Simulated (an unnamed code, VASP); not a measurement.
## One calculation of CsO, two programs

INCAR

```
ALGO = Normal
EDIFF = 1E-6
ENCUT = 520
GGA = CA
ISIF = 2
ISMEAR = 0
LASPH = T
LCHARG = F
LREAL = F
LWAVE = F
NBANDS = 23
NELM = 60
PREC = Accurate
SIGMA = 0.05
```

File KPOINTS:

```
k-points
0
Gamma
  8 8 8
```

POSCAR

```
CsO
1.0
   -2.1610000000      3.2150000000      3.6645375000
    2.1610000000     -3.2150000000      3.6645375000
    2.1610000000      3.2150000000     -3.6645375000
Cs O
2 2
Direct
    0.2500000000      0.2500000000      0.0000000000
    0.7500000000      0.7500000000      0.0000000000
    0.6200000000      0.0000000000      0.6200000000
    0.3800000000      0.0000000000      0.3800000000
```

Input for the unnamed code:

```yaml
crystal:
  lattice:
    - [-2.161, 3.215, 3.6645375]
    - [2.161, -3.215, 3.6645375]
    - [2.161, 3.215, -3.6645375]
  atoms:
    - { symbol: Cs, position: [0.25, 0.25, 0.0] }
    - { symbol: Cs, position: [0.75, 0.75, 0.0] }
    - { symbol: O, position: [0.62, 0.0, 0.62] }
    - { symbol: O, position: [0.38, 0.0, 0.38] }
basis:
  ecutwfc: 420
kpoints:
  mp_grid: { grid: [8, 8, 8] }
hamiltonian:
  xc: lda
scf:
  occupations: { method: gaussian, width: 0.05 }
output:
  forces: true
  stress: true
  eigenvalues: true
```

Change from the starting cell: strain +0.000 along x and y, -0.025 along z, atoms carried along.

Alike in both runs: task single point; functional LDA; k mesh 8 × 8 × 8; occupations gaussian, width 0.05 eV; no spin polarisation.

|  | VASP | unnamed code |
| --- | --- | --- |
| version | VASP 6.6.1 | unnamed code |
| potentials or method | VASP PAW LDA potentials, release 64 (Cs_sv, O) | scalar-relativistic, plane waves, PAW |
| plane-wave cutoff (eV) | 520 | 420 |
| valence electrons in the cell | 30 | 30 |

```tsv
	VASP	unnamed code	unnamed code less VASP
gap on the k mesh at the Fermi level (eV)	1.62	1.63	+0.009
least direct gap on the mesh (eV)	1.78	1.79	+0.012
pressure (GPa)	-2.7	-3.1	-0.36
traceless stress, the component that is largest in VASP (GPa)	-1.96	-2.17	-0.215
rms of the force components (eV/Å)	0.473	0.557	+0.0840
```

LDA's correlation is that of Perdew and Zunger in VASP and of Perdew and Wang (1992) in the unnamed code. Atom by atom the forces differ by 0.084 eV/Å (rms over components).

Neither program's run includes spin-orbit coupling.

How long it took:

|  | unnamed code | VASP |
| --- | --- | --- |
| wall time | 9.9 s | not given |
| run on | 1 thread | 1 core |
| processor | Arm Neoverse V2 | AMD EPYC 9R45 (Zen 5) |
| launch command | `dft run input.yaml --threads 1 --pin off --max-ram 2560MiB --backend cpu --events-out ev --progress --plain --runs-dir out` | `mpirun -np 1 vasp_std > vasp.out` |

Each run was timed once on a host shared with other jobs, which can slow it. A time includes anything else that the run computed. The unnamed code was a development build.
